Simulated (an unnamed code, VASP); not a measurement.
B: VASP beside the unnamed code

Contents of INCAR:

```
PREC = Accurate
ENCUT = 600
EDIFF = 1E-6
ISMEAR = 0
SIGMA = 0.1
LREAL = False
LASPH = True
NELM = 100
ALGO = Normal
ISIF = 3
LWAVE = False
LCHARG = False
GGA = PE
IBRION = 2
NSW = 100
EDIFFG = -0.01
```

KPOINTS

```
regular mesh
0
Gamma
  14 14 6
```

File POSCAR:

```
B
1.0
    2.8567059878      0.0000000000      0.0000000000
    0.0000000000      2.8567059878      0.0000000000
    0.0000000000      0.0000000000      7.9425509962
B
8
Direct
    0.0000000000      0.0000000000      0.5000000000
    0.0000000000      0.0000000000      0.0000000000
    0.5000000000      0.0000000000      0.3907702378
    0.0000000000      0.5000000000      0.1092297622
    0.5000000000      0.0000000000      0.6092297622
    0.0000000000      0.5000000000      0.8907702378
    0.5000000000      0.5000000000      0.7500000000
    0.5000000000      0.5000000000      0.2500000000
```

Input for the unnamed code:

```yaml
crystal:
  lattice:
    - [2.8567059878, 0.0, 0.0]
    - [0.0, 2.8567059878, 0.0]
    - [0.0, 0.0, 7.9425509962]
  atoms:
    - { symbol: B, position: [0.0, 0.0, 0.5] }
    - { symbol: B, position: [0.0, 0.0, 0.0] }
    - { symbol: B, position: [0.5, 0.0, 0.3907702378] }
    - { symbol: B, position: [0.0, 0.5, 0.1092297622] }
    - { symbol: B, position: [0.5, 0.0, 0.6092297622] }
    - { symbol: B, position: [0.0, 0.5, 0.8907702378] }
    - { symbol: B, position: [0.5, 0.5, 0.75] }
    - { symbol: B, position: [0.5, 0.5, 0.25] }
basis:
  ecutwfc: 420
kpoints:
  mp_grid: { grid: [14, 14, 6] }
hamiltonian:
  xc: pbe
scf:
  occupations: { method: gaussian, width: 0.1 }
output:
  forces: true
  stress: true
  eigenvalues: true
relax:
  adjacent_minimum: "off"
  f_tol: 0.01
  max_steps: 80
  cell: { stress_tol: 0.05 }
```

Alike in both runs: task relaxation of cell and atoms; functional PBE; k mesh 14 × 14 × 6; occupations gaussian, width 0.1 eV; no spin polarisation.

```csv
,VASP,unnamed code
version,VASP 6.6.1,unnamed code
potentials or method,"VASP PAW PBE potentials, release 64 (B)","scalar-relativistic, plane waves, PAW"
plane-wave cutoff (eV),600,420
valence electrons in the cell,24,24
```

```tsv
	VASP	unnamed code	unnamed code less VASP
gap on the k mesh at the Fermi level, each at its own relaxed structure (eV)	none	none	-
relaxed volume (Å³/atom)	8.11	8.11	0.000
relaxed length of the cell vector where the two differ most in proportion (Å)	7.892	7.892	+0.0004
```

A gap of «none» marks a metal or a gap that the smearing closes.

Run times:

|  | VASP | unnamed code |
| --- | --- | --- |
| wall time | not given | 59 s |
| run on | 1 core | 1 thread |
| processor | Intel Xeon 8259CL | Arm Neoverse V1 |
| launch command | `mpirun -np 1 vasp_std > vasp.out` | `dft run input.yaml --threads 1 --pin off --max-ram 2560MiB --backend cpu --events-out ev --progress --plain --runs-dir out` |

Each time is that of a single run on a host shared with other jobs, which can slow it. The unnamed code's time covers its whole relaxation, of 6 steps. The unnamed code was a development build. These times show the scale of the cost.
